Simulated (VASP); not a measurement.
The system is BaTiO3.

```
CELL_PARAMETERS angstrom
3.98410 0.00000 0.00000
0.00000 2.83705 2.84580
0.00000 -2.83705 2.84580
ATOMIC_POSITIONS crystal
Ba 0.00000 0.00000 0.00000
Ti 0.50000 0.50790 0.50790
O 0.00000 0.49210 0.49210
O 0.50000 0.50251 0.99371
O 0.50000 0.99371 0.50251
```

Base run:

* Program: VASP 6.6.1
* Functional: PBE
* Potentials or basis: VASP PAW PBE potentials, release 64 (Ba_sv, Ti_sv, O)
* Cutoff: 520 eV
* k mesh: 4 × 4 × 4
* Occupations: gaussian, width 0.02 eV
* Spin: no spin polarisation

Its results: band gap on the k mesh 1.78 eV (least direct gap 1.96 eV); pressure 3.7 GPa; largest force 0.257 eV/Å.

Task: After a change of settings the same cell gave: band gap on the k mesh 1.48 eV (least direct gap 1.65 eV); pressure 6.0 GPa; largest force 1.761 eV/Å. Which change was it?
A. k mesh from 4 × 4 × 4 to 2 × 2 × 2
B. k mesh from 4 × 4 × 4 to 10 × 10 × 10
C. k mesh from 4 × 4 × 4 to 8 × 8 × 8
D. k mesh from 4 × 4 × 4 to 6 × 6 × 6

Result: A.

Caveats: some runs use coarse meshes; spin-orbit coupling is left out, which moves the levels of the heavy elements; the cell stands under pressure (at least some runs); forces of over 1 eV/Å act on the atoms, so gaps and moduli don't describe the material at rest (at least some runs).

Cost: 7 timed runs behind this (PBE single point; inputs of 5 atoms) needed 7 s to 2.7 min of wall time each (median 46 s), on one MPI rank of Intel Xeon 6975P-C (Granite Rapids). Launch command of the longest: `mpirun -np 1 vasp_std > vasp.out`. The hosts were shared with other jobs.
